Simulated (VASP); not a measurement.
Runs of VASP 6.6.1 on NiO2. The structure is that of space group P6_3/mmc (No. 194), or close to it. The cells are those of the table. 

| cell | gap on the mesh (eV) | pressure (GPa) | largest force (eV/Å) |
| --- | --- | --- | --- |
| a = 2.783, b = 2.742, c = 10.843 Å, angles 90.0, 90.0, 120.5°, 6 atoms | 1.17 | 3.8 | 0.34 |
| a = 2.783, b = 2.762, c = 10.843 Å, angles 90.0, 90.0, 120.2°, 6 atoms | 1.16 | 2.1 | 0.18 |
| a = 2.783, b = 2.825, c = 10.843 Å, angles 90.0, 90.0, 119.5°, 6 atoms | 1.06 | -3.7 | 0.21 |
| a = 2.783, b = 2.815, c = 10.843 Å, angles 90.0, 90.0, 119.6°, 6 atoms | (a) | (b) | 0.15 |

Alike in all rows: task single point; level PBEsol; potentials or basis VASP PAW PBE potentials, release 64 (Ni_sv_GW, O); no spin polarisation; k mesh 12 × 12 × 4; cutoff (eV) 700; smearing gaussian 0.05 eV.

Problem. Fill in the values left out.

Solution. (a) 1.08; (b) -2.8.

Caveats: the PAW data sets were made with another functional, which shifts forces and pressure a little; the run has no spin polarisation; the stress differs along the axes, from 1 to 8 GPa (at least some runs); the cell stands under tension (at least some runs).

A k mesh can miss the band edges.

Timing: 4 timed runs behind this (PBEsol single point; inputs of 6 atoms) needed 10 to 18 min of wall time each, on one MPI rank of Intel Xeon Platinum 8259CL (Skylake/Cascade Lake) or Intel Xeon Platinum 8488C (Sapphire Rapids). Launch command: `mpirun -np 1 vasp_std > vasp.out`. The hosts were shared with other jobs, which can slow a run.
